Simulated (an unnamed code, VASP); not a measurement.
NaCuH3: VASP beside the unnamed code

```
Na Cu H
1.0
     3.57091   -0.09685   -0.01549
    -0.09685    3.56707    0.04001
    -0.03097    0.08002    6.97910
Na Cu H
2 2 6
Cartesian
  -0.0392 0.0275 0.0519
  0.0287 0.0406 3.3569
  1.7074 1.7122 1.8022
  1.6816 1.7506 5.1673
  -0.0128 2.0418 1.8273
  -0.2502 1.8044 5.4458
  1.9511 -0.1683 1.7627
  1.6817 0.1177 5.1546
  1.7888 1.5811 -0.0326
  1.7613 1.8232 3.4538
```

Change from the starting cell: cell x2, atoms moved at random (sigma 0.1 Å) and cell strained at random (1.5 %), then relaxed without symmetry.

Alike in both runs: task relaxation of cell and atoms; functional PBE; k mesh 6 × 6 × 4; occupations gaussian, width 0.2 eV; no spin polarisation.

```csv
,VASP,unnamed code
version,VASP 6.6.1,unnamed code
potentials or method,"VASP PAW PBE potentials, release 64 (Na_pv, Cu, H)","scalar-relativistic, plane waves, PAW"
plane-wave cutoff (eV),600,420
valence electrons in the cell,42,62
```

VASP gave:

```
gap on the k mesh at the Fermi level, each at its own relaxed structure (eV)  : none
relaxed volume (Å³/atom)                                                      : 8.62
relaxed length of the cell vector where the two differ most in proportion (Å) : 7.128
```

Which values does the unnamed code return?

gap on the k mesh at the Fermi level, each at its own relaxed structure (eV): none; relaxed volume (Å³/atom): 8.61; relaxed length of the cell vector where the two differ most in proportion (Å): 7.121.

A gap of «none» marks a metal or a gap that the smearing closes. VASP's potentials hold 42 valence electrons a cell and the unnamed code's 62, so a difference there can come from the potentials and not from the codes.

How long it took:

|  | VASP | unnamed code |
| --- | --- | --- |
| wall time | not given | 94 s |
| run on | 1 core | 1 thread |
| processor | Intel Xeon 6975P-C (Granite Rapids) | Intel Xeon Platinum 8488C (Sapphire Rapids) |
| launch command | `mpirun -np 1 vasp_std > vasp.out` | `dft run input.yaml --threads 1 --pin off --max-ram 2560MiB --backend cpu --events-out ev --progress --plain --runs-dir out` |

Each time is that of a single run on a shared host, so it is rough. The unnamed code's time covers its whole relaxation, of 5 steps. The unnamed code was a development build. These times show the scale of the cost.
